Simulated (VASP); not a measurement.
A run of VASP 6.6.1 is set up as follows.

File INCAR:

```
SYSTEM = H
PREC = Accurate
ENCUT = 450
EDIFF = 1E-7
ISMEAR = 0
SIGMA = 0.01
LREAL = .False.
LASPH = .True.
NELM = 120
ALGO = Normal
ISIF = 2
LWAVE = .False.
LCHARG = .False.
GGA = PS
IBRION = 2
NSW = 60
EDIFFG = -0.01
GGA_COMPAT = .False.
NELMIN = 4
NELMDL = -8
```

Contents of KPOINTS:

```
Automatic mesh
0
Gamma
  1 1 1
  0 0 0
```

The input POSCAR:

```
H
1.0
   12.0000000000      0.0000000000      0.0000000000
    0.0000000000     12.2000000000      0.0000000000
    0.0000000000      0.0000000000     12.4000000000
H
2
Direct
    0.5000000000      0.5000000000      0.4701209677
    0.5000000000      0.5000000000      0.5298790323
```

Potentials or basis: VASP PAW PBE potentials, release 64 (H).

Run with:

```bash
$ cat potpaw_PBE.64/H/POTCAR > POTCAR
$ mpirun -np 1 vasp_gam > vasp.out
```

**Question.** Estimate the energy gained by relaxing.

**Answer.** 2.7 meV/atom.

**Question.** What does it give for the gap between the frontier levels?

**Answer.** 10.02 eV.

Step by step:
```
step  energy change (eV)  largest force (eV/Å)  pressure (GPa)
   1              0.0000                0.6226            0.01
   2              0.0217                1.2277           -0.03
   3             -0.0054                0.0020           -0.01
```

Caveat: the PAW data sets were made with another functional, which shifts forces and pressure a little.

Cost: the PBEsol relaxation behind this (2 atoms in its input) took 3 min of wall time on one MPI rank of Intel Xeon 8481C. The host was shared, so the time is rough.
